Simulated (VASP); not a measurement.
A run of VASP 6.6.1:

The input INCAR:

```
SYSTEM = Sr3TeC
ALGO = Normal
EDIFF = 1E-6
ENCUT = 520
GGA = PE
ISIF = 2
ISMEAR = 0
LASPH = .True.
LCHARG = .False.
LREAL = .False.
LWAVE = .False.
NBANDS = 51
NELM = 80
PREC = Accurate
SIGMA = 0.2
```

The input KPOINTS:

```
k-points
0
Gamma
  6 6 6
  0 0 0
```

Contents of POSCAR:

```
Sr3TeC
1.0
    3.8173751870      2.2039625918      6.1943995036
   -3.8173751870      2.2039625918      6.1943995036
    0.0000000000     -4.4079251836      6.1943995036
Sr Te C
6 2 2
Direct
    0.7865781431      0.2500000000      0.7134218569
    0.7134218569      0.7865781431      0.2500000000
    0.2500000000      0.7134218569      0.7865781431
    0.2134218569      0.7500000000      0.2865781431
    0.2865781431      0.2134218569      0.7500000000
    0.7500000000      0.2865781431      0.2134218569
    0.7500000000      0.7500000000      0.7500000000
    0.2500000000      0.2500000000      0.2500000000
    0.5000000000      0.5000000000      0.5000000000
    0.0000000000      0.0000000000      0.0000000000
```

Potentials or basis: VASP PAW PBE potentials, release 64 (Sr_sv, Te, C).

The run is started by

```console
$ cat potpaw_PBE.64/Sr_sv/POTCAR potpaw_PBE.64/Te/POTCAR potpaw_PBE.64/C/POTCAR > POTCAR
$ mpirun -np 1 vasp_std > vasp.out
```

Hardware: 1 thread of Intel(R) Xeon(R) Platinum 8488C (Sapphire Rapids), on a shared host.

Q: Estimate the wall time of this run.

A: It took 8.7 min on 1 thread of Intel(R) Xeon(R) Platinum 8488C (Sapphire Rapids) (shared host), peak memory 0.76 GiB. Counts: scf iterations 16, k points 32.
